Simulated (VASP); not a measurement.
# PaS (F-43m) in VASP: notebook

Runs on PaS. Level: PBE. Tasks: single point.

Everything below comes from runs of VASP 6.6.1. Logs are shortened: lines on timing, memory, paths and dates and some standing lists are left out, and cuts for length are marked.

## 1. The cell of the first run

Symmetry: F-43m, No. 216, cubic system. The conventional cell has a = 6.254 Å, b = 6.254 Å, c = 6.254 Å, α = 90.00°, β = 90.00°, γ = 90.00°. Within 3.6 Å of Pa (site symmetry -43m) lie 4 S at 2.71 Å. Within 3.6 Å of S (site symmetry -43m) lie 4 Pa at 2.71 Å.

## 2. Single point, PBE, collinear spin

INCAR

```
SYSTEM = PaS
ALGO = Fast ; EDIFF = 1E-6
ENCUT = 520 ; GGA = PE
ISIF = 2 ; ISMEAR = 0
ISPIN = 2 ; LASPH = .True.
LCHARG = .False. ; LMAXMIX = 6
LORBIT = 11 ; LREAL = .False.
LWAVE = .False. ; MAGMOM = 2 0
NBANDS = 20 ; NELM = 150
PREC = Accurate ; SIGMA = 0.05
```

KPOINTS

```
k-points
0
Gamma
  6 6 6
  0 0 0
```

POSCAR

```
PaS
1.0
    0.0000000000      3.1272486003      3.1272486003
    3.1272486003      0.0000000000      3.1272486003
    3.1272486003      3.1272486003      0.0000000000
Pa S
1 1
Direct
    0.0000000000      0.0000000000      0.0000000000
    0.2500000000      0.2500000000      0.2500000000
```

Potentials or basis: VASP PAW PBE potentials, release 64 (Pa, S).

On the command line:

```console
cat potpaw_PBE.64/Pa/POTCAR potpaw_PBE.64/S/POTCAR > POTCAR
mpirun -np 1 vasp_std > vasp.out
```

OUTCAR:

```text
SYSTEM = PaS
   EDIFF = 1E-6
   ENCUT = 520
   GGA = PE
   ISIF = 2
   ISMEAR = 0
   ISPIN = 2
   LASPH = .True.
   LORBIT = 11
   LREAL = .False.
   NELM = 150
   PREC = Accurate

 ion  position               nearest neighbor table
   1  0.000  0.000  0.000-   2 2.71   2 2.71   2 2.71   2 2.71
   2  0.250  0.250  0.250-   1 2.71   1 2.71   1 2.71   1 2.71

  LATTYP: Found a face centered cubic cell.
 ALAT       =     6.2544972006

  Lattice vectors:

 A1 = (   0.0000000000,   3.1272486003,   3.1272486003)
 A2 = (   3.1272486003,   0.0000000000,   3.1272486003)
 A3 = (   3.1272486003,   3.1272486003,   0.0000000000)

Analysis of symmetry for initial positions (statically):
=====================================================================
 Subroutine PRICEL returns:
 Original cell was already a primitive cell.

 Routine SETGRP: Setting up the symmetry group for a
 face centered cubic supercell.

 Subroutine GETGRP returns: Found 24 space group operations
 (whereof 24 operations were pure point group operations)
 out of a pool of 48 trial point group operations.

The static configuration has the point symmetry T_d .

Analysis of symmetry for dynamics (positions and initial velocities):
=====================================================================
 Subroutine PRICEL returns:
 Original cell was already a primitive cell.

 Routine SETGRP: Setting up the symmetry group for a
 face centered cubic supercell.

 Subroutine GETGRP returns: Found 24 space group operations
 (whereof 24 operations were pure point group operations)
 out of a pool of 48 trial point group operations.

The dynamic configuration has the point symmetry T_d .

Analysis of structural, dynamic, and magnetic symmetry:
=====================================================================
 Subroutine PRICEL returns:
 Original cell was already a primitive cell.

 Routine SETGRP: Setting up the symmetry group for a
 face centered cubic supercell.

 Subroutine GETGRP returns: Found 24 space group operations
 (whereof 24 operations were pure point group operations)
 out of a pool of 48 trial point group operations.

The overall configuration has the point symmetry T_d .

 Subroutine INISYM returns: Found 24 space group operations
 (whereof 24 operations are pure point group operations),
 and found     1 'primitive' translations

----------------------------------------------------------------------------------------

                                     Primitive cell

  volume of cell :      61.1670

  direct lattice vectors                    reciprocal lattice vectors
     0.000000000  3.127248600  3.127248600    -0.159884954  0.159884954  0.159884954
     3.127248600  0.000000000  3.127248600     0.159884954 -0.159884954  0.159884954
     3.127248600  3.127248600  0.000000000     0.159884954  0.159884954 -0.159884954

  length of vectors
     4.422597383  4.422597383  4.422597383     0.276928864  0.276928864  0.276928864

  position of ions in fractional coordinates (direct lattice)
     0.000000000  0.000000000  0.000000000
     0.250000000  0.250000000  0.250000000

  ion indices of the primitive-cell ions
   primitive index   ion index
                 1           1
                 2           2

----------------------------------------------------------------------------------------

 KPOINTS: k-points

Automatic generation of k-mesh.
 Grid dimensions read from file:
 generate k-points for:    6    6    6

 Generating k-lattice:

  Cartesian coordinates                     Fractional coordinates (reciprocal lattice)
    -0.026647492  0.026647492  0.026647492     0.166666667  0.000000000  0.000000000
     0.026647492 -0.026647492  0.026647492     0.000000000  0.166666667  0.000000000
     0.026647492  0.026647492 -0.026647492     0.000000000  0.000000000  0.166666667

  Length of vectors
     0.046154811  0.046154811  0.046154811

  Shift w.r.t. Gamma in fractional coordinates (k-lattice)
     0.000000000  0.000000000  0.000000000

 Subroutine IBZKPT returns following result:
 ===========================================

 Found     16 irreducible k-points:

 Following reciprocal coordinates:
            Coordinates               Weight
  0.000000  0.000000  0.000000      1.000000
  0.166667  0.000000  0.000000      8.000000
  0.333333  0.000000  0.000000      8.000000
  0.500000  0.000000  0.000000      4.000000
  0.166667  0.166667  0.000000      6.000000
  0.333333  0.166667  0.000000     24.000000
[... 8 lines left out ...]
 -0.333333  0.333333  0.166667     24.000000
 -0.333333  0.500000  0.166667     12.000000
   k-points           NKPTS =     16   k-points in BZ     NKDIM =     16   number of bands    NBANDS=     20
   number of dos      NEDOS =    301   number of ions     NIONS =      2
   total plane-waves  NPLWV =  46656
   dimension x,y,z NGX =    36 NGY =   36 NGZ =   36
   dimension x,y,z NGXF=    72 NGYF=   72 NGZF=   72
   ions per type =               1   1
   NGX,Y,Z   is equivalent  to a cutoff of  13.53, 13.53, 13.53 a.u.
   NGXF,Y,Z  is equivalent  to a cutoff of  27.06, 27.06, 27.06 a.u.
 SYSTEM =  PaS
   PREC   = accura    normal or accurate (medium, high low for compatibility)
   ISTART =      0    job   : 0-new  1-cont  2-samecut
   ICHARG =      2    charge: 1-file 2-atom 10-const
   ISPIN  =      2    spin polarized calculation?
   LNONCOLLINEAR =      F non collinear calculations
   LSORBIT =      F    spin-orbit coupling
   LASPH  =      T    aspherical Exc in radial PAW
   ENCUT  =  520.0 eV  38.22 Ry    6.18 a.u.   8.22  8.22  8.22*2*pi/ulx,y,z
   NELM   =    150;   NELMIN=  2; NELMDL= -5     # of ELM steps
   EDIFF  = 0.1E-05   stopping-criterion for ELM
   LREAL  =      F    real-space projection
   EDIFFG = 0.1E-04   stopping-criterion for IOM
   NSW    =      0    number of steps for IOM
   IBRION =     -1    ionic relax: 0-MD 1-quasi-New 2-CG
   NFREE  =      0    steps in history (QN), initial steepest desc. (CG)
   ISIF   =      2    stress and relaxation
   ISYM   =      2    0-nonsym 1-usesym 2-fastsym
   POTIM  = 0.5000    time-step for ionic-motion
   TEBEG  =    0.0;   TEEND  =   0.0 temperature during run
   PSTRESS=    0.0 pullay stress
   NELECT =      19.0000    total number of electrons
   NUPDOWN=      -1.0000    fix difference up-down
   EMIN   =  10.00;   EMAX   =-10.00  energy-range for DOS
   EFERMI =   0.00;   METHOD = LEGACY
   ISMEAR =     0;   SIGMA  =   0.05  broadening in eV -4-tet -1-fermi 0-gaus
   EFERMI_NEDOS =   21; number of points for ismear=-14 and -15
   IALGO  =     68    algorithm
   IMIX   =      4    mixing-type and parameters
     AMIX     =   0.40;   BMIX     =  1.00
     AMIX_MAG =   1.60;   BMIX_MAG =  1.00
  volume/ion in A,a.u.               =      30.58       206.39
  Fermi-wavevector in a.u.,A,eV,Ry     =   1.108716  2.095169 16.724976  1.229251
  Thomas-Fermi vector in A             =   2.245247
   LORBIT       =     11    0 simple, 1 ext, 2 COOP (PROOUT), +10 PAW based schemes
   GGA     = PE    functional components
   LHFCALC =     F    Hartree Fock is set to
   AEXX    =    0.0000 exact exchange contribution
   IVDW    =     0    specifies the selected vdW correction
   LEPSILON=     F    determine dielectric tensor
   LRPA    =     F    only Hartree local field effects (RPA)
 spin polarized calculation
 RMM-DIIS sequential band-by-band and
 Gauss-broadening in eV      SIGMA  =   0.05
  energy-cutoff  :      520.00
  volume of cell :       61.17
 maximum number of plane-waves:      1676
 NGX is ok and might be reduce to    36
   NGX = 17   NGY = 17   NGZ = 17

 number of electron      18.9999999 magnetization       2.1175757

 Free energy of the ion-electron system (eV)
  ---------------------------------------------------
  ext. energy  EPLUGINS =         0.00000000
  ---------------------------------------------------
  free energy    TOTEN  =       -14.85043149 eV

  energy without entropy =      -14.84040932  energy(sigma->0) =      -14.84542040

 E-fermi :   7.0120     XC(G=0):  -9.4571

 val. band max:        7.0070080808   @ k =   0.5000   0.3333   0.0000
 cond. band min:       7.0223917430   @ k =   0.5000   0.5000   0.0000
 fundamental gap:      0.0153836623
 Fermi energy:         7.0119531295

 spin component 1

 k-point     1 :       0.0000    0.0000    0.0000
  band No.  band energies     occupation
      1     -35.8058      1.00000
      2     -12.2375      1.00000
      3     -12.2375      1.00000
      4     -12.2375      1.00000
      5      -7.2982      1.00000
      6       1.7757      1.00000
[... 12 lines left out ...]
     19      12.1598      0.00000
     20      12.1598      0.00000
[... 323 lines left out ...]
 k-point    16 :      -0.3333    0.5000    0.1667
  band No.  band energies     occupation
      1     -35.7892      1.00000
      2     -12.8694      1.00000
      3     -12.4567      1.00000
      4     -12.4022      1.00000
      5      -6.1080      1.00000
      6       1.4910      1.00000
[... 12 lines left out ...]
     19      10.5212      0.00000
     20      11.5661      0.00000
 Fermi energy:         7.0119531295

 spin component 2

 k-point     1 :       0.0000    0.0000    0.0000
  band No.  band energies     occupation
      1     -34.9956      1.00000
      2     -11.5559      1.00000
      3     -11.5559      1.00000
      4     -11.5559      1.00000
      5      -7.2022      1.00000
      6       2.0078      1.00000
[... 12 lines left out ...]
     19      12.7020      0.00000
     20      12.7020      0.00000
[... 323 lines left out ...]
 k-point    16 :      -0.3333    0.5000    0.1667
  band No.  band energies     occupation
      1     -34.9783      1.00000
      2     -12.2583      1.00000
      3     -11.7802      1.00000
      4     -11.7268      1.00000
      5      -5.9717      1.00000
      6       1.7689      1.00000
[... 12 lines left out ...]
     19      11.2035      0.00000
     20      12.1753      0.00000

------------------------ aborting loop because EDIFF is reached ----------------------------------------

  FORCE on cell =-STRESS in cart. coord.  units (eV):
  Direction    XX          YY          ZZ          XY          YZ          ZX
  --------------------------------------------------------------------------------------
  -------------------------------------------------------------------------------------
  Total       -0.9827160     -0.9827160     -0.9827160     -0.0000000      0.0000000      0.0000000
  in kB      -25.7407615    -25.7407615    -25.7407615     -0.0000000      0.0000000      0.0000000
  external PRESSURE =     -25.7407615 kB  Pullay stress =       0.0000000 kB

 VOLUME and BASIS-vectors are now :
 -----------------------------------------------------------------------------
  energy-cutoff  :      520.00
  volume of cell :       61.17
      direct lattice vectors                 reciprocal lattice vectors
     0.000000000  3.127248600  3.127248600    -0.159884954  0.159884954  0.159884954
     3.127248600  0.000000000  3.127248600     0.159884954 -0.159884954  0.159884954
     3.127248600  3.127248600  0.000000000     0.159884954  0.159884954 -0.159884954

 POSITION                                       TOTAL-FORCE (eV/Angst)
 -----------------------------------------------------------------------------------
      0.00000      0.00000      0.00000         0.000000      0.000000      0.000000
      1.56362      1.56362      1.56362        -0.000000     -0.000000     -0.000000
 -----------------------------------------------------------------------------------
    total drift:                                0.000000      0.000000      0.000000

  FREE ENERGIE OF THE ION-ELECTRON SYSTEM (eV)
  ---------------------------------------------------
  free  energy   TOTEN  =       -14.8504314899 eV

  energy  without entropy=      -14.8404093156  energy(sigma->0) =      -14.84542040

 total charge

# of ion       s       p       d       f       tot
--------------------------------------------------
    1        2.122   5.854   1.034   1.511  10.521
    2        1.331   2.445   0.000   0.000   3.777
--------------------------------------------------
tot          3.454   8.300   1.034   1.511  14.298

 magnetization (x)

# of ion       s       p       d       f       tot
--------------------------------------------------
    1        0.024   0.033   0.246   1.202   1.506
    2       -0.003  -0.023   0.000   0.000  -0.026
--------------------------------------------------
tot          0.021   0.011   0.246   1.202   1.480
```

It took 71 s on 1 thread of Intel Xeon Platinum 8488C (Sapphire Rapids), shared host; peak memory 0.27 GiB.

What came out:

* Free energy: -14.8504 eV
* Pressure: -2.6 GPa
* Net moment: 2.12 μB per cell
* Site moments: Pa +1.51; S -0.03 μB
* Valence electrons inside the program's atomic spheres: Pa 10.52; S 3.78

Caveat: spin-orbit coupling is left out, which moves the levels of the heavy elements.

## 3. Single point, PBE, collinear spin (29.24 Å³/atom)

This run uses another cell than the first one, of 29.24 Å³/atom.

INCAR

```
SYSTEM = PaS
PREC     = Accurate       ! precision mode
ENCUT    = 520            ! plane-wave cutoff, eV
EDIFF    = 1E-7           ! SCF threshold, eV
ISMEAR   = 0              ! smearing method
SIGMA    = 0.05           ! smearing width, eV
LREAL    = .FALSE.        ! projectors in reciprocal space
LASPH    = .TRUE.         ! aspherical terms in the spheres
NELM     = 150            ! most SCF steps
ALGO     = Normal         ! electronic algorithm
ISIF     = 2              ! what is computed and relaxed
LWAVE    = .FALSE.        ! write WAVECAR
LCHARG   = .FALSE.        ! write CHGCAR
ISPIN    = 2              ! spin polarisation
MAGMOM   = 0.72 0         ! initial moments
LORBIT   = 11             ! projections on sites
LMAXMIX  = 6              ! l up to which the mixer works
GGA      = PE             ! functional
NBANDS   = 20             ! bands
```

KPOINTS

```
Automatic mesh
0
G
  6 6 6
  0 0 0
```

POSCAR

```
PaS
1.0
    0.0000000000      3.0808884089      3.0808884089
    3.0808884089      0.0000000000      3.0808884089
    3.0808884089      3.0808884089      0.0000000000
Pa S
1 1
Direct
    0.0000000000      0.0000000000      0.0000000000
    0.2500000000      0.2500000000      0.2500000000
```

Potentials or basis: VASP PAW PBE potentials, release 64 (Pa, S).

On the command line:

```console
cat potpaw_PBE.64/Pa/POTCAR potpaw_PBE.64/S/POTCAR > POTCAR
mpirun -np 1 vasp_std > vasp.out
```

OUTCAR:

```text
SYSTEM = PaS
   PREC = Accurate
   ENCUT = 520
   EDIFF = 1E-7
   ISMEAR = 0
   LREAL = .FALSE.
   LASPH = .TRUE.
   NELM = 150
   ISIF = 2
   ISPIN = 2
   LORBIT = 11
   GGA = PE

 ion  position               nearest neighbor table
   1  0.000  0.000  0.000-   2 2.67   2 2.67   2 2.67   2 2.67
   2  0.250  0.250  0.250-   1 2.67   1 2.67   1 2.67   1 2.67

  LATTYP: Found a face centered cubic cell.
 ALAT       =     6.1617768178
[... 942 lines left out ...]
  external PRESSURE =      -1.7351587 kB  Pullay stress =       0.0000000 kB

 VOLUME and BASIS-vectors are now :
 -----------------------------------------------------------------------------
  energy-cutoff  :      520.00
  volume of cell :       58.49
      direct lattice vectors                 reciprocal lattice vectors
     0.000000000  3.080888409  3.080888409    -0.162290850  0.162290850  0.162290850
     3.080888409  0.000000000  3.080888409     0.162290850 -0.162290850  0.162290850
     3.080888409  3.080888409  0.000000000     0.162290850  0.162290850 -0.162290850

 POSITION                                       TOTAL-FORCE (eV/Angst)
 -----------------------------------------------------------------------------------
      0.00000      0.00000      0.00000        -0.000000     -0.000000     -0.000000
      1.54044      1.54044      1.54044         0.000000      0.000000      0.000000
 -----------------------------------------------------------------------------------
    total drift:                               -0.000000     -0.000000     -0.000000

  FREE ENERGIE OF THE ION-ELECTRON SYSTEM (eV)
  ---------------------------------------------------
  free  energy   TOTEN  =       -14.8758290305 eV

  energy  without entropy=      -14.8705834796  energy(sigma->0) =      -14.87320626

 total charge

# of ion       s       p       d       f       tot
--------------------------------------------------
    1        2.135   5.881   1.104   1.429  10.549
    2        1.334   2.466   0.000   0.000   3.800
--------------------------------------------------
tot          3.469   8.347   1.104   1.429  14.349

 magnetization (x)

# of ion       s       p       d       f       tot
--------------------------------------------------
    1        0.012   0.015   0.095   0.708   0.831
    2       -0.003  -0.009   0.000   0.000  -0.011
--------------------------------------------------
tot          0.010   0.006   0.095   0.708   0.819
```

OSZICAR:

```text
N       E                     dE             d eps       ncg     rms          rms(c)
DAV:   1     0.165583283571E+03    0.16558E+03   -0.74881E+03  1280   0.882E+02
DAV:   2     0.741574377256E+01   -0.15817E+03   -0.14561E+03  1324   0.219E+02
DAV:   3    -0.135324988985E+02   -0.20948E+02   -0.20257E+02  1496   0.877E+01
[... 13 lines left out ...]
DAV:  17    -0.148758180598E+02    0.57125E-05   -0.12432E-04  2036   0.579E-02    0.299E-02
DAV:  18    -0.148758251628E+02   -0.71031E-05   -0.67914E-06  1728   0.150E-02    0.216E-02
DAV:  19    -0.148758285490E+02   -0.33862E-05   -0.24629E-05  1720   0.270E-02    0.919E-03
DAV:  20    -0.148758290031E+02   -0.45406E-06   -0.18190E-06  1824   0.807E-03    0.296E-03
DAV:  21    -0.148758290305E+02   -0.27487E-07   -0.36014E-07  1316   0.346E-03
   1 F= -.14875829E+02 E0= -.14873206E+02  d E =-.524555E-02  mag=     1.0429
```

stdout:

```text
POSCAR found type information on POSCAR PaS
 POSCAR found :  2 types and       2 ions
 scaLAPACK will be used
 LDA part: xc-table for (Slater+PW92), standard interpolation
 POSCAR, INCAR and KPOINTS ok, starting setup
 FFT: planning ... GRIDC
 FFT: planning ... GRID_SOFT
 FFT: planning ... GRID
 WAVECAR not read
 entering main loop
```

It took 42 s on 1 thread of Intel Xeon Platinum 8488C (Sapphire Rapids), shared host; peak memory 0.22 GiB.

Results:

| Quantity | Value |
| --- | --- |
| Free energy | -14.8758 eV |
| Pressure | -0.2 GPa |
| Net moment | 1.04 μB per cell |
| Site moments | Pa +0.83; S -0.01 μB |
| Valence electrons inside the program's atomic spheres | Pa 10.55; S 3.80 |

Levels at points of the mesh, in eV from the Fermi level:
Spin up:
```csv
k point,band 8,band 9,band 10,band 11,band 12,band 13
"(0.00, 0.00, 0.00)",-5.30,-1.51,0.23,0.23,0.23,0.74
"(0.50, 0.00, 0.00)",-4.80,-0.40,-0.28,0.07,0.07,0.46
"(0.50, 0.50, 0.00)",-3.83,-0.51,-0.41,0.10,0.18,0.18
```
Spin down:
```
           k point  band 6  band 7  band 8  band 9  band 10  band 11  band 12  band 13
(0.00, 0.00, 0.00)   -5.19   -5.19   -5.19   -1.11     0.71     0.71     0.71     1.04
(0.50, 0.00, 0.00)   -4.69   -4.69   -4.65    0.05     0.23     0.35     0.35     0.95
(0.50, 0.50, 0.00)   -5.81   -3.73   -3.73   -0.29     0.12     0.37     0.62     0.62
```

Caveat: spin-orbit coupling is left out, which moves the levels of the heavy elements.
